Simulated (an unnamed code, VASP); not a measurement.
# C: VASP beside the unnamed code

```
CELL_PARAMETERS angstrom
-2.42911 2.42911 2.42911
2.42911 -2.42911 2.42911
2.42911 2.42911 -2.42911
ATOMIC_POSITIONS crystal
C 0.33855 0.01310 0.02620
C 0.67454 0.67454 0.67454
C 0.00000 0.32546 0.00000
C 0.00000 0.00000 0.32546
C 0.00000 0.67454 0.00000
C 0.32546 0.32546 0.32546
C 0.67454 0.00000 0.00000
C 0.00000 0.00000 0.67454
```

Alike in both runs: task single point; functional r2SCAN; k mesh 8 × 8 × 8; occupations gaussian, width 0.05 eV; no spin polarisation.

|  | VASP | unnamed code |
| --- | --- | --- |
| version | VASP 6.6.1 | unnamed code |
| potentials or method | VASP PAW PBE potentials, release 64 (C) | scalar-relativistic, plane waves, PAW |
| plane-wave cutoff (eV) | 660 | 500 |
| valence electrons in the cell | 32 | 32 |

The unnamed code gave:

- gap on the k mesh at the Fermi level (eV): 2.80
- least direct gap on the mesh (eV): 3.82
- pressure (GPa): 0.4
- traceless stress, the component that is largest in VASP (GPa): 4.48
- rms of the force components (eV/Å): 0.669

Estimate VASP's values.

gap on the k mesh at the Fermi level (eV): 2.78; least direct gap on the mesh (eV): 3.79; pressure (GPa): 0.6; traceless stress, the component that is largest in VASP (GPa): 4.54; rms of the force components (eV/Å): 0.673.

VASP's potentials were made for PBE, not for r2SCAN. Atom by atom the forces differ by 0.024 eV/Å (rms over components). The functional is the same, so the differences come from potentials, cutoffs and numerics.

Run times:

- unnamed code: 34 s of wall time on 2 threads of an Arm Neoverse V2, started by `dft run input.yaml --threads 2 --pin off --max-ram 5120MiB --backend cpu --events-out ev --progress --plain --runs-dir out`.

Each time is that of a single run on a host shared with other jobs, which can slow it. A time includes anything else that the run computed. The unnamed code was a development build.
